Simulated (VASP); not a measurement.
The system is NiO.

```
Ni O
1.0
     0.00000    2.08590    2.08590
     2.08590    0.00000    2.08590
     2.08590    2.08590    0.00000
Ni O
1 1
Direct
  0.00000 0.00000 0.00000
  0.50000 0.50000 0.50000
```

Base run:

```yaml
Program: VASP 6.6.1
Functional: PBE
Dispersion: D3(BJ)
Potentials_or_basis: VASP PAW PBE potentials, release 64 (Ni, O)
Cutoff: 600 eV
k_mesh: 13 × 13 × 13
Occupations: fermi-dirac, width 0.15 eV
Spin: collinear spin, ferromagnetic start
Starting_moments: "[2.0, 0.0] μB"
```

Its results: pressure 1.1 GPa; net moment 1.54 μB per cell; site moments Ni +1.29; O +0.22 μB.

Question: The run is repeated on the same cell with these changes: hubbard terms from none to Ni d U = 4.5 eV. What comes out?

Answer: Pressure 1.7 GPa; net moment 2.00 μB per cell; site moments Ni +1.77; O +0.21 μB.

Caveats: a cell with one magnetic atom can't hold antiferromagnetic order, which such compounds often take.

Wall time of the runs with 2 atoms in the input: PBE+D3(BJ)+U single point, 2.5 min; PBE+D3(BJ) single point, 2.7 min. They ran on one MPI rank of Intel Xeon 8259CL. The times give a sense of scale, and aren't a controlled comparison. The hosts were shared, so the times are rough.
